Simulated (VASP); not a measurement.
RaS, 2 atoms in the cell. Symmetry: Imm2, No. 44, orthorhombic system. Conventional cell: a = 5.120 Å, b = 5.120 Å, c = 7.241 Å, α = 90.00°, β = 90.00°, γ = 90.00°. Ra (site symmetry mm2) has 4 S at 3.09 to 3.18 Å within 4.1 Å. Within 4.1 Å of S (site symmetry mm2) lie 4 Ra at 3.09 to 3.18 Å.  This cell differs from its parent crystal: atom 1 (Ra) moved 0.08 Å along y.

| Quantity | Value |
| --- | --- |
| Program | VASP 6.6.1 |
| Task | single point |
| Functional | PBE |
| Potentials or basis | VASP PAW PBE potentials, release 64 (Ra_sv, S) |
| Cutoff | 520 eV |
| k mesh | 6 × 6 × 6 |
| Occupations | gaussian, width 0.05 eV |
| Spin | no spin polarisation |
| Dipole correction | no |
| Further INCAR settings | ALGO = Normal; EDIFF = 1e-06; NBANDS = 15 |

Potentials or basis: VASP PAW PBE potentials, release 64 (Ra_sv, S).

The run is started by

```sh
$ cat potpaw_PBE.64/Ra_sv/POTCAR potpaw_PBE.64/S/POTCAR > POTCAR
$ mpirun -np 1 vasp_std > vasp.out
```

Hardware: 1 thread of Intel(R) Xeon(R) Platinum 8559C (Emerald Rapids), with other jobs on the host.

Estimate the wall time of this run.

Run time: 38 s on 1 thread of Intel(R) Xeon(R) Platinum 8559C (Emerald Rapids) (shared host), peak memory 0.29 GiB. Counts: scf iterations 16, k points 46.
